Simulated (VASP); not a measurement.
AcSe, 4 atoms in the cell. The structure is tetragonal, space group P4_2/mmc (No. 131). Conventional cell: a = 4.666 Å, b = 4.666 Å, c = 7.707 Å, α = 90.00°, β = 90.00°, γ = 90.00°. Within 4.0 Å of Ac (site symmetry mmm) lie 4 Se at 3.03 Å. Se (site symmetry -4m2) has 4 Ac at 3.03 Å and 2 Se at 3.85 Å within 4.0 Å. 

- Program: VASP 6.6.1
- Task: relaxation of shape and atoms at fixed volume
- Functional: PBEsol
- Potentials or basis: VASP PAW PBE potentials, release 64 (Ac, Se)
- Cutoff: 600 eV
- k mesh: 8 × 8 × 4
- Occupations: gaussian, width 0.05 eV
- Spin: no spin polarisation
- Dipole correction: no
- Further INCAR settings: ALGO = Normal; EDIFF = 1e-06; IBRION = 2; EDIFFG = -0.01; NSW = 60; ISIF = 4

Potentials or basis: VASP PAW PBE potentials, release 64 (Ac, Se).

Run with:

```sh
$ cat potpaw_PBE.64/Ac/POTCAR potpaw_PBE.64/Se/POTCAR > POTCAR
$ mpirun -np 1 vasp_std > vasp.out
```

Hardware: 1 thread of Intel(R) Xeon(R) Platinum 8488C (Sapphire Rapids), on a shared host.

Problem. Estimate the wall time of this run.

Solution. It took 4.2 min on 1 thread of Intel(R) Xeon(R) Platinum 8488C (Sapphire Rapids) (shared host), peak memory 0.46 GiB. Counts: scf iterations 27, k points 45, ion steps 3.
